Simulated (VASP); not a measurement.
# NaTaSe3: single point with PBE

NaTaSe3:

```xyz
5
Lattice="5.2400 0.0000 0.0000 0.0000 5.2400 0.0000 0.0000 0.0000 5.2400" Properties=species:S:1:pos:R:3 pbc="T T T"
Na    0.0000    0.0000    0.0000
Ta    2.6200    2.6200    2.6200
Se    2.6200    2.6200    0.0000
Se    2.6200    0.0000    2.6200
Se    0.0000    2.6200    2.6200
```

* Program: VASP 6.6.1
* Task: single point
* Functional: PBE
* Potentials or basis: VASP PAW PBE potentials, release 64 (Na_pv, Ta_pv, Se)
* Cutoff: 500 eV
* k mesh: 4 × 4 × 4
* Occupations: gaussian, width 0.05 eV
* Spin: no spin polarisation
* Dipole correction: no
* Further INCAR settings: ALGO = Normal; EDIFF = 1e-06; NBANDS = 26

The pressure is -5.3 GPa and the band gap on the k mesh is zero (bands 18 and 19 overlap by 0.62 eV).

Levels at points of the mesh, in eV from the Fermi level:
```csv
k point,band 16,band 17,band 18,band 19,band 20,band 21
"(0.00, 0.00, 0.00)",-0.48,-0.48,-0.48,-0.38,-0.38,-0.38
"(0.50, 0.00, 0.00)",-1.32,-0.63,-0.63,-0.34,1.35,1.83
"(0.50, 0.50, 0.00)",-1.78,-1.78,0.22,1.60,1.84,1.84
"(0.50, 0.50, 0.50)",0.25,0.25,0.25,2.02,2.02,2.02
```

Run time: 39 s on 1 thread of Intel Xeon 8481C (shared host), peak memory 0.26 GiB.

Caveat: the cell stands under tension; spin-orbit coupling is left out, which moves the levels of the heavy elements.
